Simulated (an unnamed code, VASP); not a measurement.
**B3C2: VASP beside the unnamed code**

```
B C
1.0
     2.78263    0.00000    0.00000
     0.00000    2.78263    0.00000
     0.00000    0.00000    4.37655
B C
3 2
Cartesian
  1.3913 0.0000 4.2077
  0.0000 1.3913 4.2077
  0.0000 0.0000 1.7706
  0.0000 0.0000 3.3012
  1.3913 1.3913 0.8241
```

Change from the starting cell: species swapped into the Cu3Te2 type (P4mm, No. 99).

Alike in both runs: functional PBE; k mesh 14 × 14 × 8; occupations gaussian, width 0.1 eV; no spin polarisation.

The unnamed code relaxed the structure, and its values are those at the end. VASP's run is a single point on that final structure, the one shown.

```csv
,VASP,unnamed code
version,VASP 6.6.1,unnamed code
potentials or method,"VASP PAW PBE potentials, release 64 (B, C)","scalar-relativistic, plane waves, PAW"
plane-wave cutoff (eV),520,420
valence electrons in the cell,17,17
```

|  | VASP | unnamed code | unnamed code less VASP |
| --- | --- | --- | --- |
| gap on the k mesh at the Fermi level (eV) | none | none | - |
| pressure (GPa) | 0.1 | 0.0 | -0.11 |
| rms of the force components (eV/Å) | 0.008 | 0.001 | -0.0067 |

A gap of «none» marks a metal or a gap that the smearing closes.

Time and hardware:

|  | VASP | unnamed code |
| --- | --- | --- |
| wall time | not given | 115 s |
| run on | 1 core | 1 thread |
| processor | Intel Xeon 8259CL | Intel Xeon at 2.5 GHz (Skylake/Cascade Lake) |
| launch command | `mpirun -np 1 vasp_std > vasp.out` | `dft run input.yaml --threads 1 --pin off --max-ram 2560MiB --backend cpu --events-out ev --progress --plain --runs-dir out` |

Each time is that of a single run on a host shared with other jobs, which can slow it. The unnamed code's time covers its whole relaxation, of 6 steps. The unnamed code was a development build.
